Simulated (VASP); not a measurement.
# NaI in VASP: further runs

Aim: see how the results for NaI move with the level of theory and the settings. Levels: r2SCAN, PBE. Tasks: single point.

Program: VASP 6.6.1. These are calculated values, not measurements. Logs are shortened: lines on timing, memory, paths and dates and some standing lists are left out, and cuts for length are marked.

## 1. The cell of the first run

The typed cell holds 4 atoms: a = 5.146 Å, b = 5.146 Å, c = 6.621 Å, α = 90.00°, β = 90.00°, γ = 120.00°.

## 2. Single point, r2SCAN (epitaxial xy strain -5.0%)

Contents of POSCAR:

```
NaI
1.0
    5.1456666613      0.0000000000      0.0000000000
   -2.5728333307      4.4562780481      0.0000000000
    0.0000000000      0.0000000000      6.6206282234
Na I
2 2
Direct
    0.3333333333      0.6666666667     -0.0625515885
    0.6666666667      0.3333333333      0.4374484115
    0.3333333333      0.6666666667      0.4375515885
    0.6666666667      0.3333333333      0.9375515885
```

Contents of INCAR.step1:

```
SYSTEM = NaI
PREC = Accurate ; ENCUT = 520
ISMEAR = 0 ; SIGMA = 0.01
LREAL = .False. ; LASPH = .True.
NELM = 60 ; NBANDS = 22
GGA = PE ; ALGO = Normal
EDIFF = 1E-4 ; LWAVE = .True.
LCHARG = .False.
```

Contents of INCAR.step2:

```
SYSTEM = NaI
PREC = Accurate ; ENCUT = 520
EDIFF = 1E-6 ; ISMEAR = 0
SIGMA = 0.01 ; LREAL = .False.
LASPH = .True. ; NELM = 60
ALGO = Normal ; ISIF = 2
LWAVE = .False. ; LCHARG = .False.
METAGGA = R2SCAN ; LMIXTAU = .True.
NBANDS = 22 ; ISTART = 1
```

Contents of KPOINTS:

```
Automatic mesh
0
Gamma
  6 6 4
  0 0 0
```

Potentials or basis: VASP PAW PBE potentials, release 64 (Na_pv, I).

On the command line:

```console
> cat potpaw_PBE.64/Na_pv/POTCAR potpaw_PBE.64/I/POTCAR > POTCAR
> cp INCAR.step1 INCAR
> mpirun -np 1 vasp_std > vasp.out
> cp INCAR.step2 INCAR
> mpirun -np 1 vasp_std > vasp.out
```

OUTCAR:

```text
SYSTEM = NaI
   PREC = Accurate
   ENCUT = 520
   EDIFF = 1E-6
   ISMEAR = 0
   LREAL = .False.
   LASPH = .True.
   NELM = 60
   ISIF = 2
   METAGGA = R2SCAN
   ISTART = 1

 ion  position               nearest neighbor table
   1  0.333  0.667  0.937-   4 2.97   4 2.97   4 2.97
   2  0.667  0.333  0.437-   3 2.97   3 2.97   3 2.97
   3  0.333  0.667  0.438-   2 2.97   2 2.97   2 2.97
   4  0.667  0.333  0.938-   1 2.97   1 2.97   1 2.97

  LATTYP: Found a hexagonal cell.
 ALAT       =     5.1456666613
 C/A-ratio  =     1.2866414906

  Lattice vectors:

 A1 = (   5.1456666613,   0.0000000000,   0.0000000000)
 A2 = (  -2.5728333307,   4.4562780481,   0.0000000000)
 A3 = (   0.0000000000,   0.0000000000,   6.6206282234)

Analysis of symmetry for initial positions (statically):
=====================================================================
 Subroutine PRICEL returns:
 Original cell was already a primitive cell.

 Routine SETGRP: Setting up the symmetry group for a
 hexagonal supercell.

 Subroutine GETGRP returns: Found 12 space group operations
 (whereof  6 operations were pure point group operations)
 out of a pool of 24 trial point group operations.

The static configuration has the point symmetry C_3v.
 The point group associated with its full space group is C_6v.

Analysis of symmetry for dynamics (positions and initial velocities):
=====================================================================
 Subroutine PRICEL returns:
 Original cell was already a primitive cell.

 Routine SETGRP: Setting up the symmetry group for a
 hexagonal supercell.

 Subroutine GETGRP returns: Found 12 space group operations
 (whereof  6 operations were pure point group operations)
 out of a pool of 24 trial point group operations.

The dynamic configuration has the point symmetry C_3v.
 The point group associated with its full space group is C_6v.

 Subroutine INISYM returns: Found 12 space group operations
 (whereof  6 operations are pure point group operations),
 and found     1 'primitive' translations

----------------------------------------------------------------------------------------

                                     Primitive cell

  volume of cell :     151.8145

  direct lattice vectors                    reciprocal lattice vectors
     5.145666661  0.000000000  0.000000000     0.194338278  0.112201257  0.000000000
    -2.572833331  4.456278048  0.000000000     0.000000000  0.224402515  0.000000000
     0.000000000  0.000000000  6.620628223     0.000000000  0.000000000  0.151043068

  length of vectors
     5.145666661  5.145666661  6.620628223     0.224402515  0.224402515  0.151043068

  position of ions in fractional coordinates (direct lattice)
     0.333333333  0.666666667  0.937448412
     0.666666667  0.333333333  0.437448412
     0.333333333  0.666666667  0.437551588
     0.666666667  0.333333333  0.937551588

  ion indices of the primitive-cell ions
   primitive index   ion index
                 1           1
                 2           2
                 3           3
                 4           4

----------------------------------------------------------------------------------------

 KPOINTS: Automatic mesh

Automatic generation of k-mesh.
 Grid dimensions read from file:
 generate k-points for:    6    6    4

 Generating k-lattice:

  Cartesian coordinates                     Fractional coordinates (reciprocal lattice)
     0.032389713  0.018700210  0.000000000     0.166666667  0.000000000  0.000000000
     0.000000000  0.037400419  0.000000000     0.000000000  0.166666667  0.000000000
     0.000000000  0.000000000  0.037760767     0.000000000  0.000000000  0.250000000

  Length of vectors
     0.037400419  0.037400419  0.037760767

  Shift w.r.t. Gamma in fractional coordinates (k-lattice)
     0.000000000  0.000000000  0.000000000

 Subroutine IBZKPT returns following result:
 ===========================================

 Found     21 irreducible k-points:

 Following reciprocal coordinates:
            Coordinates               Weight
  0.000000  0.000000  0.000000      1.000000
  0.166667 -0.000000  0.000000      6.000000
  0.333333 -0.000000  0.000000      6.000000
  0.500000 -0.000000  0.000000      3.000000
  0.166667  0.166667  0.000000      6.000000
  0.333333  0.166667  0.000000     12.000000
[... 13 lines left out ...]
  0.333333  0.166667  0.500000     12.000000
  0.333333  0.333333  0.500000      2.000000
   k-points           NKPTS =     21   k-points in BZ     NKDIM =     21   number of bands    NBANDS=     22
   number of dos      NEDOS =    301   number of ions     NIONS =      4
   total plane-waves  NPLWV =  80000
   dimension x,y,z NGX =    40 NGY =   40 NGZ =   50
   dimension x,y,z NGXF=    80 NGYF=   80 NGZF=  100
   ions per type =               2   2
   NGX,Y,Z   is equivalent  to a cutoff of  12.92, 12.92, 12.56 a.u.
   NGXF,Y,Z  is equivalent  to a cutoff of  25.85, 25.85, 25.11 a.u.
 SYSTEM =  NaI
   PREC   = accura    normal or accurate (medium, high low for compatibility)
   ISTART =      1    job   : 0-new  1-cont  2-samecut
   ICHARG =      0    charge: 1-file 2-atom 10-const
   ISPIN  =      1    spin polarized calculation?
   LNONCOLLINEAR =      F non collinear calculations
   LSORBIT =      F    spin-orbit coupling
   LASPH  =      T    aspherical Exc in radial PAW
   ENCUT  =  520.0 eV  38.22 Ry    6.18 a.u.   9.57  9.57 12.31*2*pi/ulx,y,z
   NELM   =     60;   NELMIN=  2; NELMDL=  0     # of ELM steps
   EDIFF  = 0.1E-05   stopping-criterion for ELM
   LREAL  =      F    real-space projection
   EDIFFG = 0.1E-04   stopping-criterion for IOM
   NSW    =      0    number of steps for IOM
   IBRION =     -1    ionic relax: 0-MD 1-quasi-New 2-CG
   NFREE  =      0    steps in history (QN), initial steepest desc. (CG)
   ISIF   =      2    stress and relaxation
   ISYM   =      2    0-nonsym 1-usesym 2-fastsym
   POTIM  = 0.5000    time-step for ionic-motion
   TEBEG  =    0.0;   TEEND  =   0.0 temperature during run
   PSTRESS=    0.0 pullay stress
   NELECT =      28.0000    total number of electrons
   NUPDOWN=      -1.0000    fix difference up-down
   EMIN   =  10.00;   EMAX   =-10.00  energy-range for DOS
   EFERMI =   0.00;   METHOD = LEGACY
   ISMEAR =     0;   SIGMA  =   0.01  broadening in eV -4-tet -1-fermi 0-gaus
   EFERMI_NEDOS =   21; number of points for ismear=-14 and -15
   IALGO  =     38    algorithm
   IMIX   =      4    mixing-type and parameters
     AMIX     =   0.40;   BMIX     =  1.00
     AMIX_MAG =   1.60;   BMIX_MAG =  1.00
  volume/ion in A,a.u.               =      37.95       256.12
  Fermi-wavevector in a.u.,A,eV,Ry     =   0.931872  1.760984 11.815112  0.868386
  Thomas-Fermi vector in A             =   2.058411
   LORBIT       =      0    0 simple, 1 ext, 2 COOP (PROOUT), +10 PAW based schemes
   METAGGA = R2SCAN    functional components
   LHFCALC =     F    Hartree Fock is set to
   AEXX    =    0.0000 exact exchange contribution
   IVDW    =     0    specifies the selected vdW correction
   LEPSILON=     F    determine dielectric tensor
   LRPA    =     F    only Hartree local field effects (RPA)
 non-spin polarized calculation
 Gauss-broadening in eV      SIGMA  =   0.01
  energy-cutoff  :      520.00
  volume of cell :      151.81
 maximum number of plane-waves:      4165
 NGX is ok and might be reduce to    40

 number of electron      28.0000005 magnetization

 Free energy of the ion-electron system (eV)
  ---------------------------------------------------
  ext. energy  EPLUGINS =         0.00000000
  ---------------------------------------------------
  free energy    TOTEN  =       -61.87766665 eV

  energy without entropy =      -61.87766665  energy(sigma->0) =      -61.87766665

 E-fermi :  -0.0715     XC(G=0):  -7.4457

 val. band max:       -0.1242068516   @ k =   0.0000   0.0000   0.0000
 cond. band min:       4.1162097504   @ k =   0.0000   0.0000   0.0000
 fundamental gap:      4.2404166021
 Fermi energy:        -0.0715332755

 k-point     1 :       0.0000    0.0000    0.0000
  band No.  band energies     occupation
      1     -23.3844      2.00000
      2     -23.3838      2.00000
      3     -23.3835      2.00000
      4     -23.3822      2.00000
      5     -23.3820      2.00000
      6     -23.3797      2.00000
[... 14 lines left out ...]
     21       8.4578      0.00000
     22       8.4580      0.00000

 k-point     2 :       0.1667   -0.0000    0.0000
  band No.  band energies     occupation
      1     -23.3842      2.00000
      2     -23.3841      2.00000
      3     -23.3839      2.00000
      4     -23.3828      2.00000
      5     -23.3822      2.00000
      6     -23.3800      2.00000
[... 14 lines left out ...]
     21       8.1132      0.00000
     22       8.8576      0.00000

 k-point     3 :       0.3333   -0.0000    0.0000
  band No.  band energies     occupation
      1     -23.3854      2.00000
      2     -23.3844      2.00000
      3     -23.3842      2.00000
      4     -23.3833      2.00000
      5     -23.3824      2.00000
      6     -23.3806      2.00000
[... 14 lines left out ...]
     21       8.7970      0.00000
     22       9.3671      0.00000
[... 401 lines left out ...]
 k-point    20 :       0.3333    0.1667    0.5000
  band No.  band energies     occupation
      1     -23.3867      2.00000
      2     -23.3867      2.00000
      3     -23.3836      2.00000
      4     -23.3836      2.00000
      5     -23.3807      2.00000
      6     -23.3807      2.00000
[... 14 lines left out ...]
     21       8.9578      0.00000
     22       8.9578      0.00000

 k-point    21 :       0.3333    0.3333    0.5000
  band No.  band energies     occupation
      1     -23.3870      2.00000
      2     -23.3870      2.00000
      3     -23.3838      2.00000
      4     -23.3838      2.00000
      5     -23.3806      2.00000
      6     -23.3806      2.00000
[... 14 lines left out ...]
     21       9.0260      0.00000
     22       9.0260      0.00000

------------------------ aborting loop because EDIFF is reached ----------------------------------------

  FORCE on cell =-STRESS in cart. coord.  units (eV):
  Direction    XX          YY          ZZ          XY          YZ          ZX
  --------------------------------------------------------------------------------------
  -------------------------------------------------------------------------------------
  Total        1.8836788      1.8836788     -0.0415329     -0.0000000      0.0000000      0.0000000
  in kB       19.8794469     19.8794469     -0.4383180     -0.0000000      0.0000000      0.0000000
  external PRESSURE =      13.1068586 kB  Pullay stress =       0.0000000 kB

 VOLUME and BASIS-vectors are now :
 -----------------------------------------------------------------------------
  energy-cutoff  :      520.00
  volume of cell :      151.81
      direct lattice vectors                 reciprocal lattice vectors
     5.145666661  0.000000000  0.000000000     0.194338278  0.112201257  0.000000000
    -2.572833331  4.456278048  0.000000000     0.000000000  0.224402515  0.000000000
     0.000000000  0.000000000  6.620628223     0.000000000  0.000000000  0.151043068

 POSITION                                       TOTAL-FORCE (eV/Angst)
 -----------------------------------------------------------------------------------
     -0.00000      2.97085      6.20650         0.000000     -0.000000      0.009699
      2.57283      1.48543      2.89618        -0.000000      0.000000      0.009699
     -0.00000      2.97085      2.89687        -0.000000      0.000000     -0.009699
      2.57283      1.48543      6.20718        -0.000000      0.000000     -0.009699
 -----------------------------------------------------------------------------------
    total drift:                               -0.000000      0.000000      0.041285

  FREE ENERGIE OF THE ION-ELECTRON SYSTEM (eV)
  ---------------------------------------------------
  free  energy   TOTEN  =       -61.8776666464 eV

  energy  without entropy=      -61.8776666464  energy(sigma->0) =      -61.87766665
```

Wall time 6.9 min (1 thread of Intel Xeon 8259CL, shared host); peak memory 0.33 GiB.

What came out:

```
Free energy            : -61.8777 eV
Pressure               : 1.3 GPa
Largest force          : 0.010 eV/Å
Band gap on the k mesh : 4.24 eV
```

Forces in eV/Å, atoms in the order of the input:
```
Na   0.000  0.000  0.010
Na   0.000  0.000  0.010
I    0.000  0.000 -0.010
I    0.000  0.000 -0.010
```

Stress tensor (GPa, compression positive):
```
 1.99  0.00  0.00
 0.00  1.99  0.00
 0.00  0.00 -0.04
```

Levels at points of the mesh, in eV from the valence-band top:
```csv
k point,band 11,band 12,band 13,band 14,band 15,band 16,band 17,band 18
"(0.00, 0.00, 0.00)",-1.05,-0.55,-0.55,0.00,4.24,5.45,7.48,7.48
"(0.50, 0.00, 0.00)",-1.34,-1.29,-0.74,-0.51,5.52,6.25,6.69,7.43
"(0.00, 0.00, 0.50)",-0.81,-0.81,-0.81,-0.81,5.68,5.68,7.38,7.38
"(0.50, 0.00, 0.50)",-0.97,-0.97,-0.47,-0.47,5.75,5.75,7.45,7.45
```

Caveat: the cell differs from its parent crystal (epitaxial xy strain -5.0%); the structure was generated, so it needn't be the stable form of NaI; the PAW data sets were made with another functional, which shifts forces and pressure a little; spin-orbit coupling is left out, which moves the levels of the heavy elements.

## 3. Single point, r2SCAN (strain -2.5%)

Contents of POSCAR:

```
NaI
1.0
    5.2810789418      0.0000000000      0.0000000000
   -2.6405394709      4.5735485230      0.0000000000
    0.0000000000      0.0000000000      6.2976707491
Na I
2 2
Direct
    0.3333333333      0.6666666667     -0.0625515885
    0.6666666667      0.3333333333      0.4374484115
    0.3333333333      0.6666666667      0.4375515885
    0.6666666667      0.3333333333      0.9375515885
```

Contents of INCAR.step1:

```
SYSTEM = NaI
  ALGO = Normal
  EDIFF = 1E-4
  ENCUT = 520
  GGA = PE
  ISMEAR = 0
  LASPH = .TRUE.
  LCHARG = .FALSE.
  LREAL = .FALSE.
  LWAVE = .TRUE.
  NBANDS = 22
  NELM = 60
  PREC = Accurate
  SIGMA = 0.01
```

Contents of INCAR.step2:

```
SYSTEM = NaI
  ALGO = Normal
  EDIFF = 1E-6
  ENCUT = 520
  ISIF = 2
  ISMEAR = 0
  ISTART = 1
  LASPH = .TRUE.
  LCHARG = .FALSE.
  LMIXTAU = .TRUE.
  LREAL = .FALSE.
  LWAVE = .FALSE.
  METAGGA = R2SCAN
  NBANDS = 22
  NELM = 60
  PREC = Accurate
  SIGMA = 0.01
```

Contents of KPOINTS:

```
k-points
0
G
  6 6 4
  0 0 0
```

Potentials or basis: VASP PAW PBE potentials, release 64 (Na_pv, I).

On the command line:

```console
> cat potpaw_PBE.64/Na_pv/POTCAR potpaw_PBE.64/I/POTCAR > POTCAR
> cp INCAR.step1 INCAR
> mpirun -np 1 vasp_std > vasp.out
> cp INCAR.step2 INCAR
> mpirun -np 1 vasp_std > vasp.out
```

Run time: 6.8 min. Hardware: 1 thread of Intel Xeon 8259CL, shared host; peak memory 0.32 GiB.

Results (log left out):

* Free energy: -61.9272 eV
* Pressure: 1.1 GPa
* Band gap on the k mesh: 4.30 eV

Stress tensor (GPa, compression positive):
```
1.10 0.00 0.00
0.00 1.10 0.00
0.00 0.00 1.24
```

Levels at points of the mesh, in eV from the valence-band top:
| k point | band 11 | band 12 | band 13 | band 14 | band 15 | band 16 | band 17 | band 18 |
| --- | --- | --- | --- | --- | --- | --- | --- | --- |
| (0.00, 0.00, 0.00) | -1.08 | -0.45 | -0.45 | 0.00 | 4.30 | 5.45 | 7.40 | 7.40 |
| (0.50, 0.00, 0.00) | -1.35 | -1.09 | -0.74 | -0.35 | 5.50 | 6.40 | 6.94 | 7.41 |
| (0.00, 0.00, 0.50) | -0.78 | -0.78 | -0.78 | -0.78 | 5.82 | 5.82 | 7.23 | 7.23 |
| (0.50, 0.00, 0.50) | -0.92 | -0.92 | -0.36 | -0.36 | 5.87 | 5.87 | 7.84 | 7.84 |

Caveat: the cell differs from its parent crystal (strain -2.5%); the structure was generated, so it needn't be the stable form of NaI; the PAW data sets were made with another functional, which shifts forces and pressure a little; spin-orbit coupling is left out, which moves the levels of the heavy elements.

[end of part 1 of 2]
